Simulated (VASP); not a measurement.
A run of VASP 6.6.1:

File POSCAR:

```
ScPd3
1.0
    3.9954760000      0.0000000000      0.0000000000
    0.0000000000      3.9954760000      0.0000000000
    0.0000000000      0.0000000000      3.9954760000
Pd Sc
3 1
Direct
    0.0000000000      0.5000000000      0.5000000000
    0.5000000000      0.0000000000      0.5000000000
    0.5000000000      0.5000000000      0.0000000000
    0.0000000000      0.0000000000      0.0000000000
```

INCAR.step1

```
SYSTEM = ScPd3
  ALGO = Normal
  EDIFF = 1E-5
  ENCUT = 550
  GGA = PE
  GGA_COMPAT = .False.
  ISMEAR = -1
  LASPH = .True.
  LCHARG = .False.
  LREAL = .False.
  LWAVE = .True.
  NBANDS = 28
  NELM = 120
  PREC = Accurate
  SIGMA = 0.1
```

Contents of INCAR.step2:

```
SYSTEM = ScPd3
  ALGO = Normal
  EDIFF = 1E-6
  ENCUT = 550
  GGA_COMPAT = .False.
  ISIF = 2
  ISMEAR = -1
  ISTART = 1
  LASPH = .True.
  LCHARG = .False.
  LMIXTAU = .True.
  LREAL = .False.
  LWAVE = .False.
  METAGGA = R2SCAN
  NBANDS = 28
  NELM = 120
  PREC = Accurate
  SIGMA = 0.1
```

File KPOINTS:

```
k-points
0
Gamma
  9 9 9
  0 0 0
```

Potentials or basis: VASP PAW PBE potentials, release 64 (Pd, Sc_sv).

The run is started by

```bash
$ cat potpaw_PBE.64/Pd/POTCAR potpaw_PBE.64/Sc_sv/POTCAR > POTCAR
$ cp INCAR.step1 INCAR
$ mpirun -np 1 vasp_std > vasp.out
$ cp INCAR.step2 INCAR
$ mpirun -np 1 vasp_std > vasp.out
```

Hardware: 1 thread of Intel Xeon 8481C (shared host).

Q: Estimate the wall time of this run.

A: It took 2.8 min on 1 thread of Intel Xeon 8481C, with other jobs on the host, peak memory 0.22 GiB. Counts: k points 35.
